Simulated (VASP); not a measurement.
# MgSi15C15 (a cell with a defect) in VASP: single point with PBE

Aim: the single point of MgSi15C15 (a cell with a defect) with PBE.

Program: VASP 6.6.1. These are calculated values, not measurements. Logs are shortened: lines on timing, memory, paths and dates and some standing lists are left out, and cuts for length are marked.

### Step 1. The cell of the first run

The cell holds a defect, 31 atoms: a = 6.188 Å, b = 6.188 Å, c = 10.129 Å, α = 90.00°, β = 90.00°, γ = 120.00°.

### Step 2. Single point, PBE

File INCAR:

```
ALGO = Normal
EDIFF = 1E-6
ENCUT = 520
GGA = PE
GGA_COMPAT = False
ISIF = 2
ISMEAR = -1
LASPH = True
LCHARG = False
LREAL = Auto
LWAVE = False
NBANDS = 82
NELM = 120
PREC = Accurate
SIGMA = 0.01
```

File KPOINTS:

```
Automatic mesh
0
Gamma
  1 1 1
  0.25 0.25 0.25
```

File POSCAR:

```
MgSi15C15
1.0
    6.1879230300      0.0000000600      0.0000000000
   -3.0939615600      5.3588985100      0.0000000000
    0.0000000000      0.0000000000     10.1287833600
Si Mg C
15 1 15
Direct
    0.3361007096      0.1681815728      0.9361146016
    0.0064946852     -0.0044869296      0.6884377671
    0.0000934627      0.0041973178      0.1857238854
    0.3368289515      0.6668792053      0.9371758347
    0.1637235751      0.8248932093      0.4400516668
    0.0063627884      0.5018667539      0.6865654791
    0.0004289054      0.4979237795      0.1881406613
    0.8382467481      0.1668777545      0.9375202986
    0.6745673232      0.3488429490      0.4373080006
    0.5053992670      0.0008619252      0.6881414828
    0.4987475019      0.0057360612      0.1874946805
    0.8388757494      0.6677017568      0.9369851899
    0.6101904318      0.8025417827      0.4289537890
    0.5106804994      0.5078827233      0.6863769076
    0.4926590050      0.4947091208      0.1851668590
    0.1507017010      0.2922374790      0.4459596814
    0.3426849432      0.1708696251      0.7475022153
    0.1620161025      0.3308241399      0.2400145125
    0.0014274626     -0.0017682738     -0.0012857418
    0.3400767268      0.6680311211      0.7499776360
    0.1631591106      0.8366965677      0.2515098714
   -0.0059034654      0.5096032319      0.5056930154
    0.0026108813      0.5017605754     -0.0003960002
    0.8394012872      0.1645791477      0.7475986731
    0.6664081423      0.3383598246      0.2500395072
    0.5048501534      0.0118546693      0.5019451813
    0.5018453310      0.0018776190     -0.0002721946
    0.8420767679      0.6671146958      0.7508804098
    0.6610061827      0.8331161622      0.2477215585
    0.5268115271      0.5172324057      0.5059567194
    0.5054534699      0.5024752689     -0.0019729912
```

Potentials or basis: VASP PAW PBE potentials, release 64 (Si, Mg, C).

Run with:

```console
> cat potpaw_PBE.64/Si/POTCAR potpaw_PBE.64/Mg/POTCAR potpaw_PBE.64/C/POTCAR > POTCAR
> mpirun -np 1 vasp_std > vasp.out
```

OUTCAR:

```text
EDIFF = 1E-6
   ENCUT = 520
   GGA = PE
   ISIF = 2
   ISMEAR = -1
   LASPH = True
   LREAL = Auto
   NELM = 120
   PREC = Accurate

 ion  position               nearest neighbor table
   1  0.336  0.168  0.936-  27 1.89  31 1.90  19 1.90  17 1.91   2 3.07  15 3.07   8 3.08   4 3.08
                            11 3.09  12 3.09  10 3.09  12 3.10   3 3.10   4 3.10   8 3.11  14 3.12
   2  0.006  0.996  0.688-  28 1.87  24 1.90  17 1.90  16 2.93  14 3.04   6 3.05   1 3.07   5 3.07
                            12 3.07  10 3.07   8 3.11  10 3.12   6 3.13  14 3.15
   3  0.000  0.004  0.186-  18 1.83  21 1.89  19 1.89  29 1.92  15 3.04   7 3.05  16 3.05   8 3.06
                            11 3.08  12 3.10   1 3.10  11 3.11   7 3.13  15 3.15
   4  0.337  0.667  0.937-  31 1.89  20 1.90  23 1.90  27 1.90  15 3.07   1 3.08  12 3.08   8 3.09
                            10 3.09   6 3.10   8 3.10  12 3.10   1 3.10  14 3.10   7 3.12  11 3.12
   5  0.164  0.825  0.440-  22 1.82  21 1.91  26 1.94  13 2.84  16 2.93   9 2.99   6 3.04   2 3.07
                             7 3.10  10 3.11  11 3.13  16 3.26
   6  0.006  0.502  0.687-  22 1.84  28 1.88  20 1.90  24 1.91   5 3.04   2 3.05  14 3.09  10 3.09
                             9 3.09  16 3.09   4 3.10  10 3.10  14 3.10  12 3.10   8 3.11   2 3.13
   7  0.000  0.498  0.188-  18 1.84  25 1.90  23 1.91  21 1.93   3 3.05  15 3.06   9 3.07  11 3.08
                             5 3.10   8 3.10  12 3.10  11 3.11   4 3.12  15 3.13   3 3.13  16 3.24
   8  0.838  0.167  0.938-  19 1.88  23 1.90  27 1.91  24 1.92   3 3.06   1 3.08   4 3.09  12 3.09
                            10 3.09   7 3.10  12 3.10   4 3.10   2 3.11   1 3.11   6 3.11  11 3.12
   9  0.675  0.349  0.437-  30 1.83  22 1.85  25 1.90  26 1.92   5 2.99  13 3.03  14 3.06   7 3.07
                            16 3.08   6 3.09  15 3.10  11 3.13  16 3.14
  10  0.505  0.001  0.688-  17 1.88  26 1.89  24 1.89  20 1.89  14 3.07   2 3.07   6 3.09   8 3.09
                             1 3.09   4 3.09   6 3.10  13 3.10   5 3.11   2 3.12  14 3.12
  11  0.499  0.006  0.187-  25 1.89  29 1.90  27 1.90  21 1.91  13 2.98  15 3.04   7 3.08   3 3.08
                             1 3.09   3 3.11   7 3.11   8 3.12   4 3.12   5 3.13   9 3.13  15 3.14
  12  0.839  0.668  0.937-  23 1.88  19 1.88  28 1.89  31 1.89   2 3.07   4 3.08   1 3.09  14 3.09
                             8 3.09   8 3.10   3 3.10   1 3.10   6 3.10   7 3.10   4 3.10  15 3.12
  13  0.610  0.803  0.429-  30 1.76  29 1.86  26 1.87   5 2.84  15 2.98  11 2.98  16 3.02   9 3.03
                            14 3.06  10 3.10  16 3.20
  14  0.511  0.508  0.686-  30 1.83  20 1.89  28 1.89  17 1.91   2 3.04   9 3.06  13 3.06  10 3.07
                             6 3.09  12 3.09   6 3.10   4 3.10  16 3.11   1 3.12  10 3.12   2 3.15
  15  0.493  0.495  0.185-  18 1.86  25 1.89  31 1.90  29 1.92  13 2.98   3 3.04  11 3.04   7 3.06
                             4 3.07   1 3.07   9 3.10  12 3.12   7 3.13  11 3.14   3 3.15  16 3.22
  16  0.151  0.292  0.446-  18 2.10  22 2.10  30 2.12   2 2.93   5 2.93  13 3.02   3 3.05   9 3.08
                             6 3.09  14 3.11   9 3.14  13 3.20  15 3.22   7 3.24   5 3.26
  17  0.343  0.171  0.748-  10 1.88   2 1.90  14 1.91   1 1.91
  18  0.162  0.331  0.240-   3 1.83   7 1.84  15 1.86  16 2.10
  19  0.001  0.998  0.999-  12 1.88   8 1.88   3 1.89   1 1.90
  20  0.340  0.668  0.750-  14 1.89  10 1.89   4 1.90   6 1.90
  21  0.163  0.837  0.252-   3 1.89   5 1.91  11 1.91   7 1.93
  22  0.994  0.510  0.506-   5 1.82   6 1.84   9 1.85  16 2.10
  23  0.003  0.502  1.000-  12 1.88   4 1.90   8 1.90   7 1.91
  24  0.839  0.165  0.748-  10 1.89   2 1.90   6 1.91   8 1.92
  25  0.666  0.338  0.250-  15 1.89  11 1.89   7 1.90   9 1.90
  26  0.505  0.012  0.502-  13 1.87  10 1.89   9 1.92   5 1.94
  27  0.502  0.002  1.000-   1 1.89  11 1.90   4 1.90   8 1.91
  28  0.842  0.667  0.751-   2 1.87   6 1.88  12 1.89  14 1.89
  29  0.661  0.833  0.248-  13 1.86  11 1.90  15 1.92   3 1.92
  30  0.527  0.517  0.506-  13 1.76  14 1.83   9 1.83  16 2.12
  31  0.505  0.502  0.998-   4 1.89  12 1.89  15 1.90   1 1.90

  LATTYP: Found a hexagonal cell.
 ALAT       =     6.1879230300
 C/A-ratio  =     1.6368631786

  Lattice vectors:

 A1 = (   6.1879230300,   0.0000000600,   0.0000000000)
 A2 = (  -3.0939615600,   5.3588985100,   0.0000000000)
 A3 = (   0.0000000000,   0.0000000000,  10.1287833600)

Analysis of symmetry for initial positions (statically):
=====================================================================
 Subroutine PRICEL returns:
 Original cell was already a primitive cell.

 Routine SETGRP: Setting up the symmetry group for a
 hexagonal supercell.

 Subroutine GETGRP returns: Found  1 space group operations
 (whereof  1 operations were pure point group operations)
 out of a pool of 24 trial point group operations.

The static configuration has the point symmetry C_1 .

Analysis of symmetry for dynamics (positions and initial velocities):
=====================================================================
 Subroutine PRICEL returns:
 Original cell was already a primitive cell.
[... 109 lines left out ...]

  Length of vectors
     0.186605511  0.186605511  0.098728541

  Shift w.r.t. Gamma in fractional coordinates (k-lattice)
     0.250000000  0.250000000  0.250000000

 Subroutine IBZKPT returns following result:
 ===========================================

 Found      6 irreducible k-points:

 Following reciprocal coordinates:
            Coordinates               Weight
  0.250000  0.250000  0.250000      2.000000
 -0.250000  0.500000  0.250000      2.000000
  0.500000  0.250000  0.250000      2.000000
 -0.250000 -0.250000  0.250000      2.000000
  0.250000  0.500000  0.250000      2.000000
  0.500000 -0.250000  0.250000      2.000000
   k-points           NKPTS =      6   k-points in BZ     NKDIM =      6   number of bands    NBANDS=     82
   number of dos      NEDOS =    301   number of ions     NIONS =     31
   total plane-waves  NPLWV = 184320
   dimension x,y,z NGX =    48 NGY =   48 NGZ =   80
   dimension x,y,z NGXF=    96 NGYF=   96 NGZF=  160
   ions per type =              15   1  15
   NGX,Y,Z   is equivalent  to a cutoff of  12.90, 12.90, 13.13 a.u.
   NGXF,Y,Z  is equivalent  to a cutoff of  25.79, 25.79, 26.26 a.u.
 SYSTEM =  unknown system
   PREC   = accura    normal or accurate (medium, high low for compatibility)
   ISTART =      0    job   : 0-new  1-cont  2-samecut
   ICHARG =      2    charge: 1-file 2-atom 10-const
   ISPIN  =      1    spin polarized calculation?
   LNONCOLLINEAR =      F non collinear calculations
   LSORBIT =      F    spin-orbit coupling
   LASPH  =      T    aspherical Exc in radial PAW
   ENCUT  =  520.0 eV  38.22 Ry    6.18 a.u.  11.51 11.51 18.83*2*pi/ulx,y,z
   NELM   =    120;   NELMIN=  2; NELMDL= -5     # of ELM steps
   EDIFF  = 0.1E-05   stopping-criterion for ELM
   LREAL  =      T    real-space projection
   EDIFFG = 0.1E-04   stopping-criterion for IOM
   NSW    =      0    number of steps for IOM
   IBRION =     -1    ionic relax: 0-MD 1-quasi-New 2-CG
   NFREE  =      0    steps in history (QN), initial steepest desc. (CG)
   ISIF   =      2    stress and relaxation
   ISYM   =      2    0-nonsym 1-usesym 2-fastsym
   POTIM  = 0.5000    time-step for ionic-motion
   TEBEG  =    0.0;   TEEND  =   0.0 temperature during run
   PSTRESS=    0.0 pullay stress
   NELECT =     122.0000    total number of electrons
   NUPDOWN=      -1.0000    fix difference up-down
   EMIN   =  10.00;   EMAX   =-10.00  energy-range for DOS
   EFERMI =   0.00;   METHOD = LEGACY
   ISMEAR =    -1;   SIGMA  =   0.01  broadening in eV -4-tet -1-fermi 0-gaus
   EFERMI_NEDOS =   21; number of points for ismear=-14 and -15
   IALGO  =     38    algorithm
   IMIX   =      4    mixing-type and parameters
     AMIX     =   0.40;   BMIX     =  1.00
     AMIX_MAG =   1.60;   BMIX_MAG =  1.00
  volume/ion in A,a.u.               =      10.83        73.12
  Fermi-wavevector in a.u.,A,eV,Ry     =   1.168070  2.207332 18.563619  1.364388
  Thomas-Fermi vector in A             =   2.304562
   LORBIT       =      0    0 simple, 1 ext, 2 COOP (PROOUT), +10 PAW based schemes
   GGA     = PE    functional components
   LHFCALC =     F    Hartree Fock is set to
   AEXX    =    0.0000 exact exchange contribution
   IVDW    =     0    specifies the selected vdW correction
   LEPSILON=     F    determine dielectric tensor
   LRPA    =     F    only Hartree local field effects (RPA)
 non-spin polarized calculation
  energy-cutoff  :      520.00
  volume of cell :      335.88
 maximum number of plane-waves:      9024
 NGX is ok and might be reduce to    48
   NGX = 23   NGY = 23   NGZ = 37

 number of electron     122.0000000 magnetization

 Free energy of the ion-electron system (eV)
  ---------------------------------------------------
  ext. energy  EPLUGINS =         0.00000000
  ---------------------------------------------------
  free energy    TOTEN  =      -228.52958250 eV

  energy without entropy =     -228.52958250  energy(sigma->0) =     -228.52958250

 E-fermi :   7.8861     XC(G=0): -11.1526

 val. band max:        7.6198018758   @ k =   0.2500   0.5000   0.2500
 cond. band min:       9.1114539142   @ k =   0.5000   0.2500   0.2500
 fundamental gap:      1.4916520384
 Fermi energy:         7.8860728704

 k-point     1 :       0.2500    0.2500    0.2500
  band No.  band energies     occupation
      1      -6.8707      2.00000
      2      -6.2672      2.00000
      3      -5.9123      2.00000
      4      -5.7897      2.00000
      5      -5.3591      2.00000
      6      -5.2854      2.00000
[... 445 lines left out ...]
     72      12.9523      0.00000
     73      13.0662      0.00000
 [bands above 73 left out]

------------------------ aborting loop because EDIFF is reached ----------------------------------------

  FORCE on cell =-STRESS in cart. coord.  units (eV):
  Direction    XX          YY          ZZ          XY          YZ          ZX
  --------------------------------------------------------------------------------------
  -------------------------------------------------------------------------------------
  Total        2.8163107     -3.2536785      8.6851290     -1.3100034      1.4252074      2.6292762
  in kB       13.4342499    -15.5205640     41.4294469     -6.2489247      6.7984662     12.5420656
  external PRESSURE =      13.1143776 kB  Pullay stress =       0.0000000 kB

 VOLUME and BASIS-vectors are now :
 -----------------------------------------------------------------------------
  energy-cutoff  :      520.00
  volume of cell :      335.88
      direct lattice vectors                 reciprocal lattice vectors
     6.187923030  0.000000060  0.000000000     0.161605112  0.093302757  0.000000000
    -3.093961560  5.358898510  0.000000000    -0.000000002  0.186605511  0.000000000
     0.000000000  0.000000000 10.128783360     0.000000000  0.000000000  0.098728541

 POSITION                                       TOTAL-FORCE (eV/Angst)
 -----------------------------------------------------------------------------------
      1.55942      0.90127      9.48170        -0.098707      0.066416      0.101285
     -3.03989      5.33485      6.97304         0.203743      0.027754     -0.119734
     -0.01241      0.02249      1.88116        -0.097936      0.087684      0.032425
      0.02097      3.57374      9.49245        -0.076181      0.060047     -0.004110
     -1.53908      4.42052      4.45719         0.169764     -0.033365      0.194270
     -1.51338      2.68945      6.95407         0.049011     -0.043216     -0.082887
[... 23 lines left out ...]
      1.65957      2.77180      5.12473        -0.022787     -0.245414      0.126969
      1.57307      2.69271     10.10880         0.030250     -0.049558      0.019632
 -----------------------------------------------------------------------------------
    total drift:                               -0.029651     -0.025652     -0.005693

  FREE ENERGIE OF THE ION-ELECTRON SYSTEM (eV)
  ---------------------------------------------------
  free  energy   TOTEN  =      -228.5295825021 eV

  energy  without entropy=     -228.5295825021  energy(sigma->0) =     -228.52958250
```

Run time: 5.5 min. Hardware: 1 thread of Intel Xeon (Emerald Rapids), shared host; peak memory 0.49 GiB.

Results:

```yaml
Free_energy: -228.5296 eV
Pressure: 1.3 GPa
Largest_force: 0.510 eV/Å
Band_gap_on_the_k_mesh: 1.49 eV
```

Forces on the atoms (eV/Å):
```
Si  -0.099  0.066  0.101
Si   0.204  0.028 -0.120
Si  -0.098  0.088  0.032
Si  -0.076  0.060 -0.004
Si   0.170 -0.033  0.194
Si   0.049 -0.043 -0.083
Si  -0.062  0.035 -0.038
Si  -0.095  0.042 -0.010
Si   0.413 -0.299 -0.002
Si   0.079 -0.060 -0.146
Si  -0.105  0.124 -0.032
Si  -0.153  0.039 -0.059
Si   0.054  0.484 -0.050
Si   0.041 -0.086  0.248
Si  -0.144 -0.061  0.012
Mg  -0.133 -0.096 -0.076
C   -0.170  0.021  0.039
C    0.284 -0.097  0.011
C    0.081 -0.055  0.018
C   -0.161  0.069  0.012
C    0.030 -0.128  0.000
C   -0.182  0.262 -0.083
C    0.033  0.001 -0.050
C   -0.062  0.241 -0.044
C    0.100 -0.114 -0.042
C   -0.140 -0.151 -0.146
C    0.108 -0.057  0.046
C   -0.208  0.025  0.085
C    0.236 -0.008  0.043
C   -0.023 -0.245  0.127
C    0.030 -0.050  0.020
```

Stress tensor (GPa, compression positive):
```
 1.34 -0.62  1.25
-0.62 -1.55  0.68
 1.25  0.68  4.14
```

Caveat: the k points lie up to 0.59 Å⁻¹ apart.
